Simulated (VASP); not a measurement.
AlSi8O16 (a cell with a defect), 25 atoms in the cell. The cell holds a defect, 25 atoms: a = 8.726 Å, b = 8.726 Å, c = 7.186 Å, α = 65.69°, β = 65.69°, γ = 48.63°. 

* Program: VASP 6.6.1
* Task: single point
* Functional: PBE
* Potentials or basis: VASP PAW PBE potentials, release 64 (Si, O, Al)
* Cutoff: 520 eV
* k mesh: 1 × 1 × 1, shifted
* Occupations: gaussian, width 0.01 eV
* Spin: no spin polarisation
* Dipole correction: no
* Charge: 3
* Further INCAR settings: ALGO = Normal; EDIFF = 1e-06; NBANDS = 84; NELECT = 128.0

Potentials or basis: VASP PAW PBE potentials, release 64 (Si, O, Al).

Command:

```sh
$ cat potpaw_PBE.64/Si/POTCAR potpaw_PBE.64/O/POTCAR potpaw_PBE.64/Al/POTCAR > POTCAR
$ mpirun -np 1 vasp_std > vasp.out
```

Hardware: 1 thread of Intel(R) Xeon(R) Processor (Emerald Rapids) (shared host).

Problem. Estimate the wall time of this run.

Solution. It took 4.6 min on 1 thread of Intel(R) Xeon(R) Processor (Emerald Rapids) (shared host), peak memory 0.6 GiB. Counts: scf iterations 16, k points 4.
